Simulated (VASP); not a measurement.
# Si2Ni (Fm-3m) in VASP: notebook, part 2 of 2

VASP 6.6.1.

### 4 Relaxation of cell and atoms, LDA

This run uses another cell than the first one, of 13.17 Å³/atom.

The input, INCAR:

```
ALGO = Normal
EDIFF = 1E-7
EDIFFG = -0.002
ENCUT = 600
GGA = CA
GGA_COMPAT = F
IBRION = 2
ISIF = 3
ISMEAR = -1
LASPH = T
LCHARG = F
LREAL = F
LWAVE = F
NELM = 120
NELMIN = 4
NSW = 100
PREC = Accurate
SIGMA = 0.1
```

The input, KPOINTS:

```
k-points
0
Gamma
  12 12 12
```

The input, POSCAR:

```
Si2Ni
1.0
    0.0000000000      2.7030000000      2.7030000000
    2.7030000000      0.0000000000      2.7030000000
    2.7030000000      2.7030000000      0.0000000000
Si Ni
2 1
Direct
    0.2500000000      0.2500000000      0.2500000000
    0.7500000000      0.7500000000      0.7500000000
    0.0000000000      0.0000000000      0.0000000000
```

Potentials or basis: VASP PAW LDA potentials, release 64 (Si, Ni).

Started as:

```console
$ cat potpaw_LDA.64/Si/POTCAR potpaw_LDA.64/Ni/POTCAR > POTCAR
$ mpirun -np 1 vasp_std > vasp.out
```

OUTCAR:

```text
EDIFF = 1E-7
   EDIFFG = -0.002
   ENCUT = 600
   GGA = CA
   IBRION = 2
   ISIF = 3
   ISMEAR = -1
   LASPH = T
   LREAL = F
   NELM = 120
   NELMIN = 4
   NSW = 100
   PREC = Accurate

 ion  position               nearest neighbor table
   1  0.250  0.250  0.250-   3 2.34   3 2.34   3 2.34   3 2.34   2 2.70   2 2.70   2 2.70   2 2.70
                             2 2.70   2 2.70
   2  0.750  0.750  0.750-   3 2.34   3 2.34   3 2.34   3 2.34   1 2.70   1 2.70   1 2.70   1 2.70
                             1 2.70   1 2.70
   3  0.000  0.000  0.000-   2 2.34   1 2.34   2 2.34   1 2.34   2 2.34   2 2.34   1 2.34   1 2.34

  LATTYP: Found a face centered cubic cell.
 ALAT       =     5.4060000000

  Lattice vectors:

 A1 = (   0.0000000000,   2.7030000000,   2.7030000000)
 A2 = (   2.7030000000,   0.0000000000,   2.7030000000)
 A3 = (   2.7030000000,   2.7030000000,   0.0000000000)

Analysis of symmetry for initial positions (statically):
=====================================================================
 Subroutine PRICEL returns:
 Original cell was already a primitive cell.

 Routine SETGRP: Setting up the symmetry group for a
 face centered cubic supercell.

 Subroutine GETGRP returns: Found 48 space group operations
 (whereof 48 operations were pure point group operations)
 out of a pool of 48 trial point group operations.
[... 238 lines left out ...]

 number of electron      18.0000007 magnetization

 Free energy of the ion-electron system (eV)
  ---------------------------------------------------
  ext. energy  EPLUGINS =         0.00000000
  ---------------------------------------------------
  free energy    TOTEN  =       -19.91279490 eV

  energy without entropy =      -19.88385832  energy(sigma->0) =      -19.89832661

 E-fermi :  10.7964     XC(G=0): -11.8954

 val. band max:       10.7798455975   @ k =  -0.4167   0.4167   0.0000
 cond. band min:      10.8067908916   @ k =   0.5000   0.3333   0.0000
 fundamental gap:      0.0269452941
 Fermi energy:        10.7963573686

 k-point     1 :       0.0000    0.0000    0.0000
  band No.  band energies     occupation
      1      -3.2870      2.00000
      2       5.3722      2.00000
      3       5.3722      2.00000
      4       5.3722      2.00000
      5       7.0995      2.00000
      6       7.0995      2.00000
      7      10.6664      1.57144
      8      12.5527      0.00000
      9      12.5527      0.00000
     10      12.5527      0.00000
     11      13.0450      0.00000
     12      13.0450      0.00000
     13      13.0450      0.00000
[... 354 lines left out ...]
  band No.  band energies     occupation
      1       0.1921      2.00000
      2       1.0649      2.00000
      3       5.1625      2.00000
      4       5.9660      2.00000
      5       6.4107      2.00000
      6       7.0292      2.00000
      7       7.2884      2.00000
      8       8.1898      2.00000
      9       8.9654      2.00000
     10      11.5748      0.00083
     11      13.4983      0.00000
     12      14.4965      0.00000
     13      15.9482      0.00000

 [... further k-points ...]

------------------------ aborting loop because EDIFF is reached ----------------------------------------

  FORCE on cell =-STRESS in cart. coord.  units (eV):
  Direction    XX          YY          ZZ          XY          YZ          ZX
  --------------------------------------------------------------------------------------
  -------------------------------------------------------------------------------------
  Total       -0.0054539     -0.0054539     -0.0054539     -0.0000000     -0.0000000      0.0000000
  in kB       -0.2280142     -0.2280142     -0.2280142     -0.0000000     -0.0000000      0.0000000
  external PRESSURE =      -0.2280142 kB  Pullay stress =       0.0000000 kB
[... 18 lines left out ...]
  FREE ENERGIE OF THE ION-ELECTRON SYSTEM (eV)
  ---------------------------------------------------
  free  energy   TOTEN  =       -19.9127948960 eV

  energy  without entropy=      -19.8838583194  energy(sigma->0) =      -19.89832661

 reached required accuracy - stopping structural energy minimisation
```

OSZICAR:

```text
N       E                     dE             d eps       ncg     rms          rms(c)
DAV:   1     0.764804647168E+02    0.76480E+02   -0.87601E+03  1872   0.160E+03
[... 32 lines left out ...]
DAV:   3    -0.199199883592E+02    0.52017E+00   -0.19329E+00  2220   0.359E+01    0.939E-01
DAV:   4    -0.199138660456E+02    0.61223E-02   -0.48035E-02  2217   0.339E+00    0.321E-01
DAV:   5    -0.199128802303E+02    0.98582E-03   -0.19661E-03  3038   0.699E-01    0.107E-01
DAV:   6    -0.199127941845E+02    0.86046E-04   -0.11590E-04  2778   0.170E-01    0.326E-02
DAV:   7    -0.199127949422E+02   -0.75774E-06   -0.11450E-05  2958   0.502E-02    0.991E-03
DAV:   8    -0.199127949008E+02    0.41429E-07   -0.11501E-06  2525   0.194E-02    0.126E-03
DAV:   9    -0.199127948960E+02    0.47839E-08   -0.41333E-08  1351   0.279E-03
   3 F= -.19912795E+02 E0= -.19898327E+02  d E =-.177354E-01
```

CONTCAR:

```text
Si2Ni
   1.00000000000000
     0.0000000000000000    2.6759373123612709    2.6759373123612709
     2.6759373123612709   -0.0000000000000000    2.6759373123612709
     2.6759373123612709    2.6759373123612709   -0.0000000000000000
  Si              Ni
     2     1
Direct
     0.2500000000000000    0.2500000000000000    0.2500000000000000
     0.7500000000000000    0.7500000000000000    0.7500000000000000
     0.0000000000000000    0.0000000000000000    0.0000000000000000

  0.00000000E+00  0.00000000E+00  0.00000000E+00
  0.00000000E+00  0.00000000E+00  0.00000000E+00
  0.00000000E+00  0.00000000E+00  0.00000000E+00
```

It took 2.6 min on 1 thread of Intel Xeon 8481C, shared host; peak memory 0.19 GiB.

Results:

```
Free energy                           : -19.9128 eV
Relaxed volume                        : 12.77 Å³/atom
Relaxed cell                          : a = 3.784 Å, b = 3.784 Å, c = 3.784 Å, α = 60.00°, β = 60.00°, γ = 60.00°
Space group after relaxing (to 0.1 Å) : Fm-3m (No. 225)
Energy gained by relaxing             : 5.9 meV/atom
Ionic steps                           : 3
Pressure after relaxing               : 0.0 GPa
Band gap on the k mesh                : zero (bands 9 and 10 overlap by 2.17 eV)
```

Step by step:
```csv
step,energy change (eV),largest force (eV/Å),pressure (GPa),volume (Å³)
1,0.0000,0.0000,-4.69,39.50
2,-0.0041,0.0000,4.54,37.34
3,-0.0177,0.0000,-0.02,38.32
```

Final structure:
```yaml
crystal:
  lattice:
    - [0.00000, 2.67594, 2.67594]
    - [2.67594, 0.00000, 2.67594]
    - [2.67594, 2.67594, 0.00000]
  atoms:
    - { symbol: Si, position: [0.25000, 0.25000, 0.25000] }
    - { symbol: Si, position: [0.75000, 0.75000, 0.75000] }
    - { symbol: Ni, position: [0.00000, 0.00000, 0.00000] }
```

Spin polarisation is off, so any magnetic state and its effect on volume and gap are missing. LDA usually gives volumes a few per cent too small.

### 5 Summary

| task | level | potentials or basis | cell | smearing | gap on the mesh (eV) | pressure (GPa) |
| --- | --- | --- | --- | --- | --- | --- |
| single point | LDA | VASP PAW LDA potentials, release 64 (Si, Ni) | a = 3.783 Å, angles 60.0°, 3 atoms | fermi-dirac 0.1 eV | none | 0.1 |
| single point | PBE | VASP PAW PBE potentials, release 64 (Si, Ni) | a = 3.783 Å, angles 60.0°, 3 atoms | methfessel-paxton 0.001 eV | none | 8.2 |
| relaxation of cell and atoms | LDA | VASP PAW LDA potentials, release 64 (Si, Ni) | relaxed from a = 3.823 Å, angles 60.0°, 3 atoms | fermi-dirac 0.1 eV | none | 0.0 |

Alike in all rows: no spin polarisation; k mesh 12 × 12 × 12; cutoff (eV) 600.

Caveats: the cell stands under pressure (at least some runs).

Absolute energies hang on the potentials; compare differences alone.

The gap in the log of VASP goes by the Fermi energy; the results here count the filled bands.